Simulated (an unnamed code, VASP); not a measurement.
MoH3: VASP beside the unnamed code

File INCAR:

```
SYSTEM = MoH3
PREC     = Accurate       ! precision mode
ENCUT    = 600            ! plane-wave cutoff, eV
EDIFF    = 1E-6           ! SCF threshold, eV
ISMEAR   = 0              ! smearing method
SIGMA    = 0.1            ! smearing width, eV
LREAL    = .False.        ! projectors in reciprocal space
LASPH    = .True.         ! aspherical terms in the spheres
NELM     = 80             ! most SCF steps
ALGO     = Normal         ! electronic algorithm
ISIF     = 3              ! what is computed and relaxed
LWAVE    = .False.        ! write WAVECAR
LCHARG   = .False.        ! write CHGCAR
GGA      = PE             ! functional
IBRION   = 2              ! ionic algorithm
NSW      = 90             ! ionic steps
EDIFFG   = -0.04          ! ionic threshold
```

KPOINTS

```
regular mesh
0
Gamma
  6 6 6
  0 0 0
```

Contents of POSCAR:

```
MoH3
1.0
    0.0000000000      2.9189174400      2.9189174400
    2.9189174400      0.0000000000      2.9189174400
    2.9189174400      2.9189174400      0.0000000000
H Mo
3 1
Direct
    0.2500000000      0.2500000000      0.2500000000
    0.7500000000      0.7500000000      0.7500000000
    0.5000000000      0.5000000000      0.5000000000
    0.0000000000      0.0000000000      0.0000000000
```

Input for the unnamed code:

```yaml
crystal:
  lattice:
    - [0.0, 2.91891744, 2.91891744]
    - [2.91891744, 0.0, 2.91891744]
    - [2.91891744, 2.91891744, 0.0]
  atoms:
    - { symbol: H, position: [0.25, 0.25, 0.25] }
    - { symbol: H, position: [0.75, 0.75, 0.75] }
    - { symbol: H, position: [0.5, 0.5, 0.5] }
    - { symbol: Mo, position: [0.0, 0.0, 0.0] }
basis:
  ecutwfc: 420
kpoints:
  mp_grid: { grid: [6, 6, 6] }
hamiltonian:
  xc: pbe
scf:
  occupations: { method: gaussian, width: 0.1 }
  lower_state_search: "off"
output:
  forces: true
  stress: true
  eigenvalues: true
relax:
  adjacent_minimum: "off"
  f_tol: 0.04
  max_steps: 70
  cell: { stress_tol: 0.4 }
```

Change from the starting cell: species swapped into the Li3In type (Fm-3m, No. 225).

Alike in both runs: task relaxation of cell and atoms; functional PBE; k mesh 6 × 6 × 6; occupations gaussian, width 0.1 eV; no spin polarisation.

|  | VASP | unnamed code |
| --- | --- | --- |
| version | VASP 6.6.1 | unnamed code |
| potentials or method | VASP PAW PBE potentials, release 64 (H, Mo_sv), cutoff 600 eV | scalar-relativistic, plane waves, PAW |
| valence electrons in the cell | 17 | 17 |

|  | VASP | unnamed code | unnamed code less VASP |
| --- | --- | --- | --- |
| gap on the k mesh at the Fermi level, each at its own relaxed structure (eV) | none | none | - |
| relaxed volume (Å³/atom) | 5.77 | 5.75 | -0.021 |
| relaxed length of the cell vector where the two differ most in proportion (Å) | 3.197 | 3.193 | -0.0040 |

A gap of «none» marks a metal or a gap that the smearing closes.

Noted on VASP's run: the volume moved by over 15 %.

How long it took:

- unnamed code: 10 s of wall time on 1 thread of an Intel Xeon at 2.7 GHz, started by `dft run input.yaml --threads 1 --pin off --max-ram 2560MiB --backend cpu --events-out ev --progress --plain --runs-dir out`.

Each time is that of a single run on a shared host, so it is rough. The unnamed code's time covers its whole relaxation, of 8 steps. The unnamed code was a development build. These times show the scale of the cost.
